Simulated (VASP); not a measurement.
HfC (WC type): single point with PBE

Crystal: HfC (WC type).

```
CELL_PARAMETERS angstrom
3.23548 0.00000 0.00000
-1.61774 2.80201 0.00000
0.00000 0.00000 2.91438
ATOMIC_POSITIONS crystal
Hf 0.00000 0.00000 0.00000
C 0.33333 0.66667 0.50000
```

- Program: VASP 6.6.1
- Task: single point
- Functional: PBE
- Potentials or basis: VASP PAW PBE potentials, release 64 (Hf_pv, C)
- Cutoff: 520 eV
- k mesh: 14 × 14 × 13
- Occupations: fermi-dirac, width 0.08 eV
- Spin: no spin polarisation

```
Pressure               : -0.8 GPa
Band gap on the k mesh : zero (bands 7 and 8 overlap by 0.13 eV)
```

Stress tensor (GPa, compression positive):
```
-0.64  0.00  0.00
 0.00 -0.64  0.00
 0.00  0.00 -1.22
```

Levels at points of the mesh, in eV from the Fermi level:
| k point | band 4 | band 5 | band 6 | band 7 | band 8 | band 9 | band 10 | band 11 |
| --- | --- | --- | --- | --- | --- | --- | --- | --- |
| (0.00, 0.00, 0.00) | -11.86 | -1.53 | -1.53 | -1.11 | 1.68 | 4.90 | 6.25 | 6.25 |
| (0.50, 0.00, 0.00) | -9.36 | -4.82 | -0.79 | -0.46 | 0.31 | 5.52 | 5.81 | 6.31 |

Wall time 26 s on 1 thread of Intel(R) Xeon(R) Platinum 8488C (Sapphire Rapids) (shared host), peak memory 0.19 GiB.

Caveat: spin-orbit coupling is left out, which moves the levels of the heavy elements.
